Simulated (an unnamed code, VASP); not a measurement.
**Two plane-wave programs on NaBe3**

The input INCAR:

```
SYSTEM = NaBe3
ALGO     = Normal         ! electronic algorithm
EDIFF    = 1E-6           ! SCF threshold, eV
EDIFFG   = -0.04          ! ionic threshold
ENCUT    = 600            ! plane-wave cutoff, eV
GGA      = PE             ! functional
IBRION   = 2              ! ionic algorithm
ISIF     = 3              ! what is computed and relaxed
ISMEAR   = 0              ! smearing method
LASPH    = .TRUE.         ! aspherical terms in the spheres
LCHARG   = .FALSE.        ! write CHGCAR
LREAL    = .FALSE.        ! projectors in reciprocal space
LWAVE    = .FALSE.        ! write WAVECAR
NELM     = 60             ! most SCF steps
NSW      = 90             ! ionic steps
PREC     = Accurate       ! precision mode
SIGMA    = 0.1            ! smearing width, eV
```

Contents of KPOINTS:

```
k-points
0
G
  6 4 4
  0 0 0
```

The input POSCAR:

```
NaBe3
1.0
    3.7149640846      0.0000000000      0.0000000000
    0.0000000000      6.3074167549      0.0000000000
    0.0000000000      0.0000000000      5.2515180272
Na Be
2 6
Direct
    0.0000000000      0.0000000000      0.5426561433
    0.5000000000      0.5000000000      0.4573438567
    0.0000000000      0.1705813218      0.0303165201
    0.0000000000      0.8294186782      0.0303165201
    0.5000000000      0.6705813218      0.9696834799
    0.5000000000      0.3294186782      0.9696834799
    0.5000000000      0.0000000000      0.0442497331
    0.0000000000      0.5000000000      0.9557502669
```

Input for the unnamed code:

```yaml
crystal:
  lattice:
    - [3.7149640846, 0.0, 0.0]
    - [0.0, 6.3074167549, 0.0]
    - [0.0, 0.0, 5.2515180272]
  atoms:
    - { symbol: Na, position: [0.0, 0.0, 0.5426561433] }
    - { symbol: Na, position: [0.5, 0.5, 0.4573438567] }
    - { symbol: Be, position: [0.0, 0.1705813218, 0.0303165201] }
    - { symbol: Be, position: [0.0, 0.8294186782, 0.0303165201] }
    - { symbol: Be, position: [0.5, 0.6705813218, 0.9696834799] }
    - { symbol: Be, position: [0.5, 0.3294186782, 0.9696834799] }
    - { symbol: Be, position: [0.5, 0.0, 0.0442497331] }
    - { symbol: Be, position: [0.0, 0.5, 0.9557502669] }
basis:
  ecutwfc: 420
kpoints:
  mp_grid: { grid: [6, 4, 4] }
hamiltonian:
  xc: pbe
scf:
  occupations: { method: gaussian, width: 0.1 }
  lower_state_search: "off"
output:
  forces: true
  stress: true
  eigenvalues: true
relax:
  adjacent_minimum: "off"
  f_tol: 0.04
  max_steps: 70
  cell: { stress_tol: 0.4 }
```

Alike in both runs: task relaxation of cell and atoms; functional PBE; k mesh 6 × 4 × 4; occupations gaussian, width 0.1 eV; no spin polarisation.

|  | VASP | unnamed code |
| --- | --- | --- |
| version | VASP 6.6.1 | unnamed code |
| potentials or method | VASP PAW PBE potentials, release 64 (Na_pv, Be) | scalar-relativistic, plane waves, PAW |
| plane-wave cutoff (eV) | 600 | 420 |
| valence electrons in the cell | 26 | 30 |

VASP gave:

```
gap on the k mesh at the Fermi level, each at its own relaxed structure (eV)  : none
relaxed volume (Å³/atom)                                                      : 15.45
relaxed length of the cell vector where the two differ most in proportion (Å) : 6.306
```

Q: Which values does the unnamed code return?

A: gap on the k mesh at the Fermi level, each at its own relaxed structure (eV): none; relaxed volume (Å³/atom): 15.46; relaxed length of the cell vector where the two differ most in proportion (Å): 6.312.

A gap of «none» marks a metal or a gap that the smearing closes. VASP's potentials hold 26 valence electrons a cell and the unnamed code's 30, so a difference there can come from the potentials and not from the codes.

Cost of the runs:

|  | unnamed code | VASP |
| --- | --- | --- |
| wall time | 33 s | not given |
| run on | 1 thread | 1 core |
| processor | Arm Neoverse N1 | Intel Xeon Platinum 8375C (Ice Lake) |
| launch command | `dft run input.yaml --threads 1 --pin off --max-ram 2560MiB --backend cpu --events-out ev --progress --plain --runs-dir out` | `mpirun -np 1 vasp_std > vasp.out` |

Each run was timed once on a host shared with other jobs, which can slow it. The unnamed code's time covers its whole relaxation, of 3 steps. The unnamed code was a development build.
